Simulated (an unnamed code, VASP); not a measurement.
Two plane-wave programs on CuCl

```
Cu Cl
1.0
     0.00000    2.73256    2.73256
     2.73256    0.00000    2.73256
     2.73256    2.73256    0.00000
Cu Cl
1 1
Direct
  0.00000 0.00000 0.00000
  0.25000 0.25000 0.25000
```

Alike in both runs: task single point; functional PBE; k mesh 4 × 4 × 4; no spin polarisation.

```csv
,VASP,unnamed code
version,VASP 6.6.1,unnamed-code-dev
potentials or method,"VASP PAW PBE potentials, release 64 (Cu, Cl), cutoff 600 eV",hard PAW set made for 700 eV
occupations,"gaussian, width 0.01 eV",fixed
```

```tsv
	VASP	unnamed code	unnamed code less VASP
gap on the k mesh at the Fermi level (eV)	0.49	0.48	-0.004
```

The k mesh is coarse, so the values compare programs but aren't converged.
